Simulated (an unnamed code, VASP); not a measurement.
**Two plane-wave programs on EuS**

INCAR

```
SYSTEM = EuS
ALGO = Normal ; EDIFF = 1E-6
ENCUT = 600 ; GGA = PE
GGA_COMPAT = .FALSE. ; ISIF = 2
ISMEAR = -1 ; ISPIN = 2
LASPH = .TRUE. ; LCHARG = .FALSE.
LDAU = .TRUE. ; LDAUJ = 0 0
LDAUL = 3 -1 ; LDAUPRINT = 1
LDAUTYPE = 2 ; LDAUU = 1.5 0
LMAXMIX = 6 ; LORBIT = 11
LREAL = .FALSE. ; LWAVE = .FALSE.
MAGMOM = 7 0 ; NBANDS = 22
NELM = 200 ; PREC = Accurate
SIGMA = 0.1
```

KPOINTS

```
k-points
0
G
  10 10 10
  0 0 0
```

POSCAR

```
EuS
1.0
    0.0000000000      2.9785000000      2.9785000000
    2.9785000000      0.0000000000      2.9785000000
    2.9785000000      2.9785000000      0.0000000000
Eu S
1 1
Direct
    0.0000000000      0.0000000000      0.0000000000
    0.5000000000      0.5000000000      0.5000000000
```

Input for the unnamed code:

```yaml
crystal:
  lattice:
    - [0.0, 2.9785, 2.9785]
    - [2.9785, 0.0, 2.9785]
    - [2.9785, 2.9785, 0.0]
  atoms:
    - { symbol: Eu, position: [0.0, 0.0, 0.0], spin: 7.0 }
    - { symbol: S, position: [0.5, 0.5, 0.5], spin: 0.0 }
kpoints:
  mp_grid:
    grid: [10, 10, 10]
hamiltonian:
  xc: pbe
  hubbard:
    - { species: Eu, l: f, u_eff: 1.5 }
magnetization:
  spin_polarized: true
scf:
  occupations:
    method: fermi_dirac
    width: 0.1
output:
  eigenvalues: true
```

Alike in both runs: task single point; functional PBE; k mesh 10 × 10 × 10; occupations fermi-dirac, width 0.1 eV; collinear spin; Hubbard terms Eu f U = 1.5 eV.

|  | VASP | unnamed code |
| --- | --- | --- |
| version | VASP 6.6.1 | unnamed code |
| potentials or method | VASP PAW PBE potentials, release 64 (Eu, S), cutoff 600 eV | plane waves, PAW |
| valence electrons in the cell | 23 | 23 |

The unnamed code gave:

```
gap on the k mesh at the Fermi level (eV)                     : none
net moment per atom (μB)                                      : 3.50
size of the moment on the site where the two differ most (μB) : 6.80
```

**Question.** Which values does VASP return?

**Answer.** gap on the k mesh at the Fermi level (eV): none; net moment per atom (μB): 3.49; size of the moment on the site where the two differ most (μB): 6.62.

Site moments also hang on the region over which each program counts them. The programs project onto different local orbitals, so the same U acts differently, and such runs can settle in different states. A gap of «none» marks a metal or a gap that the smearing closes. The unnamed code's warnings: filled band counts differ across k points.

Spin-orbit coupling is off throughout.
